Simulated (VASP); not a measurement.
Input of a VASP 6.6.1 run:

Contents of POSCAR:

```
InSb
1.0
    0.0000000000      3.2795130081      3.2795130081
    3.2795130081      0.0000000000      3.2795130081
    3.2795130081      3.2795130081      0.0000000000
In Sb
1 1
Direct
    0.0000000000      0.0000000000      0.0000000000
    0.2500000000      0.2500000000      0.2500000000
```

Contents of INCAR.step1:

```
ALGO = Normal
EDIFF = 1E-5
ENCUT = 520
GGA = PE
ISIF = 2
ISMEAR = 0
LASPH = True
LCHARG = False
LREAL = False
LWAVE = True
NBANDS = 16
NELM = 80
PREC = Accurate
SIGMA = 0.01
```

Contents of INCAR.step2:

```
AEXX = 0.25
ALGO = Normal
EDIFF = 1E-6
ENCUT = 520
GGA = PE
ISIF = 2
ISMEAR = 0
ISTART = 1
LASPH = True
LCHARG = False
LHFCALC = True
LREAL = False
LWAVE = False
NBANDS = 16
NELM = 80
PREC = Accurate
PRECFOCK = Normal
SIGMA = 0.01
```

The input KPOINTS:

```
k-points
0
Gamma
  4 4 4
```

Potentials or basis: VASP PAW PBE potentials, release 64 (In_d, Sb).

Launch:

```sh
$ cat potpaw_PBE.64/In_d/POTCAR potpaw_PBE.64/Sb/POTCAR > POTCAR
$ cp INCAR.step1 INCAR
$ mpirun -np 1 vasp_std > vasp.out
$ cp INCAR.step2 INCAR
$ mpirun -np 1 vasp_std > vasp.out
```

Question: What does it give for the pressure?

Answer: -0.8 GPa.

Question: What does it give for the band gap on the k mesh?

Answer: 0.99 eV.

Caveat: the PAW data sets were made with another functional, which shifts forces and pressure a little; spin-orbit coupling is left out, which moves the levels of the heavy elements.

Timing: the PBE0 single point behind this (2 atoms in its input) took 7.7 min of wall time on one MPI rank of Intel Xeon 6975P-C (Granite Rapids). The host was shared, so the time is rough.
